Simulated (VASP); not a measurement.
A run of VASP 6.6.1 is set up as follows.

The input INCAR:

```
SYSTEM = CsSc2
  PREC = Accurate
  ENCUT = 500
  EDIFF = 1E-7
  ISMEAR = 0
  SIGMA = 0.1
  LREAL = .FALSE.
  LASPH = .TRUE.
  NELM = 120
  ALGO = Normal
  ISIF = 3
  LWAVE = .FALSE.
  LCHARG = .FALSE.
  GGA = PE
  IBRION = 2
  NSW = 90
  EDIFFG = -0.04
  GGA_COMPAT = .FALSE.
  NELMIN = 4
```

The input KPOINTS:

```
Automatic mesh
0
G
  6 6 4
  0 0 0
```

The input POSCAR:

```
CsSc2
1.0
    4.3848155209      0.0000000000      0.0000000000
   -2.1924077604      3.7973616320      0.0000000000
    0.0000000000      0.0000000000      4.7344353631
Cs Sc
1 2
Direct
    0.0000000000      0.0000000000      0.0000000000
    0.3333333333      0.6666666667      0.5000000000
    0.6666666667      0.3333333333      0.5000000000
```

Potentials or basis: VASP PAW PBE potentials, release 64 (Cs_sv, Sc_sv).

Launch:

```console
$ cat potpaw_PBE.64/Cs_sv/POTCAR potpaw_PBE.64/Sc_sv/POTCAR > POTCAR
$ mpirun -np 1 vasp_std > vasp.out
```

**Question.** Predict the relaxed volume.

**Answer.** 35.19 Å³/atom.

**Question.** Predict the relaxed cell.

**Answer.** a = 6.039 Å, b = 6.039 Å, c = 3.343 Å, α = 90.00°, β = 90.00°, γ = 120.00°.

Final structure:
```
Cs Sc
1.0
     6.03891    0.00000    0.00000
    -3.01945    5.22985    0.00000
     0.00000    0.00000    3.34297
Cs Sc
1 2
Direct
  0.00000 0.00000 0.00000
  0.33333 0.66667 0.50000
  0.66667 0.33333 0.50000
```

Caveat: the volume moved by over 15 % at a fixed basis, so the end points are rough.

The PBE cell relaxation behind this (3 atoms in its input) took 14 min (wall time) on one MPI rank of Intel Xeon 8481C. The host was shared with other jobs.
